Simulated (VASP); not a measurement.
Here is a VASP 6.6.1 calculation.

INCAR

```
SYSTEM = Sb3Pd
PREC = Accurate ; ENCUT = 500
EDIFF = 1E-7 ; ISMEAR = 0
SIGMA = 0.1 ; LREAL = .False.
LASPH = .True. ; NELM = 120
ALGO = Normal ; ISIF = 3
LWAVE = .False. ; LCHARG = .False.
GGA = PE ; IBRION = 2
NSW = 90 ; EDIFFG = -0.04
GGA_COMPAT = .False. ; NELMIN = 4
```

KPOINTS

```
Automatic mesh
0
Gamma
  4 4 4
  0 0 0
```

File POSCAR:

```
Sb3Pd
1.0
    0.0000000000      3.8233831088      3.8233831088
    3.8233831088      0.0000000000      3.8233831088
    3.8233831088      3.8233831088      0.0000000000
Sb Pd
3 1
Direct
    0.5000000000      0.5000000000      0.5000000000
    0.2500000000      0.2500000000      0.2500000000
    0.7500000000      0.7500000000      0.7500000000
    0.0000000000      0.0000000000      0.0000000000
```

Potentials or basis: VASP PAW PBE potentials, release 64 (Sb, Pd).

Launch:

```sh
$ cat potpaw_PBE.64/Sb/POTCAR potpaw_PBE.64/Pd/POTCAR > POTCAR
$ mpirun -np 1 vasp_std > vasp.out
```

Question: Predict the space group after relaxing (to 0.1 Å).

Answer: Fm-3m (No. 225).

Question: Estimate the relaxed volume.

Answer: 23.87 Å³/atom.

Question: Estimate the relaxed cell.

Answer: a = 5.131 Å, b = 5.131 Å, c = 5.131 Å, α = 60.00°, β = 60.00°, γ = 60.00°.

The path:
| step | energy change (eV) | largest force (eV/Å) | pressure (GPa) | volume (Å³) |
| --- | --- | --- | --- | --- |
| 1 | 0.0000 | 0.0000 | -7.88 | 111.78 |
| 2 | -0.4114 | 0.0000 | 3.93 | 90.98 |
| 3 | -0.4645 | 0.0000 | 0.03 | 95.50 |

Caveat: an odd number of electrons without spin polarisation forces a metal; a magnetic or distorted state may lie lower.

The PBE cell relaxation behind this (4 atoms in its input) took 59 s on one MPI rank of Intel Xeon (Emerald Rapids). The host was shared with other jobs, which can slow a run.
